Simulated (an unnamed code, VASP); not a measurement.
# One calculation of SrCl, two programs

```
Sr Cl
1.0
     0.00000    2.74283    2.74283
     2.74283    0.00000    2.74283
     2.74283    2.74283    0.00000
Sr Cl
1 1
Direct
  0.50000 0.50000 0.50000
  0.00000 0.00000 0.00000
```

Alike in both runs: task relaxation of cell and atoms; functional PBEsol; k mesh 6 × 6 × 6; occupations gaussian, width 0.1 eV; no spin polarisation.

```csv
,VASP,unnamed code
version,VASP 6.6.1,unnamed code
potentials or method,"VASP PAW PBE potentials, release 64 (Sr_sv, Cl), cutoff 600 eV","scalar-relativistic, plane waves, PAW"
valence electrons in the cell,17,17
```

|  | VASP | unnamed code | unnamed code less VASP |
| --- | --- | --- | --- |
| gap on the k mesh at the Fermi level, each at its own relaxed structure (eV) | none | none | - |
| relaxed volume (Å³/atom) | 25.91 | 26.12 | +0.208 |
| relaxed length of the cell vector where the two differ most in proportion (Å) | 4.185 | 4.196 | +0.0112 |

VASP's potentials were made for PBE, not for PBEsol. A gap of «none» marks a metal or a gap that the smearing closes.

Noted on VASP's run: the volume moved by over 15 %.

How long it took:

- unnamed code: 4.3 s of wall time on 1 thread of an Arm Neoverse V1, started by `dft run input.yaml --threads 1 --pin off --max-ram 2560MiB --backend cpu --events-out ev --progress --plain --runs-dir out`.

Each run was timed once on a shared host, so it is rough. The unnamed code's time covers its whole relaxation, of 5 steps. The unnamed code was a development build.
